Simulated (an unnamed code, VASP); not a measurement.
**Two plane-wave programs on AlIn3Sb4**

```
CELL_PARAMETERS angstrom
4.61398 0.00000 0.00000
0.00000 4.61398 0.00000
0.00000 0.00000 13.07367
ATOMIC_POSITIONS crystal
Al 0.50000 0.50000 0.00000
In 0.00000 0.00000 0.75769
In 0.00000 0.00000 0.24231
In 0.50000 0.50000 0.50000
Sb 0.50000 0.00000 0.88758
Sb 0.00000 0.50000 0.11242
Sb 0.50000 0.00000 0.37110
Sb 0.00000 0.50000 0.62890
```

Alike in both runs: functional PBE; k mesh 8 × 8 × 4; occupations gaussian, width 0.1 eV; no spin polarisation.

The unnamed code relaxed the structure, and its values are those at the end. VASP's run is a single point on that final structure, the one shown.

```csv
,VASP,unnamed code
version,VASP 6.6.1,unnamed code
potentials or method,"VASP PAW PBE potentials, release 64 (Al, In_d, Sb), cutoff 520 eV","scalar-relativistic, plane waves, PAW"
valence electrons in the cell,62,102
```

|  | VASP | unnamed code | unnamed code less VASP |
| --- | --- | --- | --- |
| gap on the k mesh at the Fermi level (eV) | none | none | - |
| pressure (GPa) | 0.0 | 0.0 | -0.04 |
| rms of the force components (eV/Å) | 0.005 | 0.000 | -0.0043 |

A gap of «none» marks a metal or a gap that the smearing closes. VASP's potentials hold 62 valence electrons a cell and the unnamed code's 102, so a difference there can come from the potentials and not from the codes.

Spin-orbit coupling is off throughout.

Run times:

- unnamed code: 191 s of wall time on 1 thread of an Intel Xeon 6975P-C (Granite Rapids), started by `dft run input.yaml --threads 1 --pin off --max-ram 2560MiB --backend cpu --events-out ev --progress --plain --runs-dir out`.

Each time is that of a single run on a shared host, so it is rough. The unnamed code's time covers its whole relaxation, of 5 steps. The unnamed code was a development build. These times show the scale of the cost.
